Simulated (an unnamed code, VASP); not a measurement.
## LuScN2 in VASP and in the unnamed code

File POSCAR:

```
LuScN2
1.0
    3.2725982828      0.0000000000      0.0000000000
    0.0000000000      3.2725982828      0.0000000000
    0.0000000000      0.0000000000      4.6188239134
Sc N Lu
1 2 1
Direct
    0.0000000000      0.0000000000      0.0000000000
    0.0000000000      0.0000000000      0.5000000000
    0.5000000000      0.5000000000      0.0000000000
    0.5000000000      0.5000000000      0.5000000000
```

INCAR.step1

```
SYSTEM = LuScN2
PREC = Accurate ; ENCUT = 520
ISMEAR = -1 ; SIGMA = 0.02
LREAL = .FALSE. ; LASPH = .TRUE.
NELM = 80 ; NBANDS = 31
GGA = PE ; ALGO = Normal
EDIFF = 1E-4 ; LWAVE = .TRUE.
LCHARG = .FALSE.
```

The input INCAR.step2:

```
SYSTEM = LuScN2
PREC = Accurate ; ENCUT = 520
EDIFF = 1E-7 ; ISMEAR = -1
SIGMA = 0.02 ; LREAL = .FALSE.
LASPH = .TRUE. ; NELM = 80
ALGO = Normal ; ISIF = 2
LWAVE = .FALSE. ; LCHARG = .FALSE.
METAGGA = R2SCAN ; LMIXTAU = .TRUE.
NBANDS = 31 ; ISTART = 1
```

KPOINTS

```
regular mesh
0
G
  8 8 6
  0 0 0
```

Input for the unnamed code:

```yaml
crystal:
  lattice:
    - [3.2725982828, 0.0, 0.0]
    - [0.0, 3.2725982828, 0.0]
    - [0.0, 0.0, 4.6188239134]
  atoms:
    - { symbol: Sc, position: [0.0, 0.0, 0.0] }
    - { symbol: "N", position: [0.0, 0.0, 0.5] }
    - { symbol: Lu, position: [0.5, 0.5, 0.5] }
    - { symbol: "N", position: [0.5, 0.5, 0.0] }
kpoints:
  mp_grid: { grid: [8, 8, 6] }
  band_path:
    path:
      - [0.0, 0.0, 0.0]
      - [0.0, 0.5, 0.0]
      - [0.5, 0.5, 0.0]
      - [0.0, 0.0, 0.5]
      - [0.0, 0.5, 0.5]
      - [0.5, 0.5, 0.5]
    npoints: 1
hamiltonian:
  xc: r2scan
scf:
  occupations: { method: fermi_dirac, width: 0.02 }
  n_extra_bands: 5
output:
  forces: true
  stress: true
  eigenvalues: true
```

Alike in both runs: task single point; functional r2SCAN; k mesh 8 × 8 × 6; occupations fermi-dirac, width 0.02 eV; no spin polarisation.

|  | VASP | unnamed code |
| --- | --- | --- |
| version | VASP 6.6.1 | unnamed code |
| potentials or method | VASP PAW PBE potentials, release 64 (Sc_sv, N, Lu) | plane waves, PAW |
| plane-wave cutoff (eV) | 520 | 500 |
| valence electrons in the cell | 46 | 46 |

```tsv
	VASP	unnamed code	unnamed code less VASP
pressure (GPa)	1.7	0.0	-1.70
```

VASP's potentials were made for PBE, not for r2SCAN.

Spin-orbit coupling is off throughout.

Cost of the runs:

|  | VASP | unnamed code |
| --- | --- | --- |
| wall time | not given | 7.7 s |
| run on | 1 core | 2 threads |
| processor | Intel Xeon 8259CL | Arm Neoverse V1 |
| launch command | `mpirun -np 1 vasp_std > vasp.out` | `dft run input.yaml --threads 2 --pin off --max-ram 2764MiB --backend cpu --events-out ev --progress --plain --runs-dir out` |

Each time is that of a single run on a shared host, so it is rough. A time includes anything else that the run computed. The unnamed code was a development build.
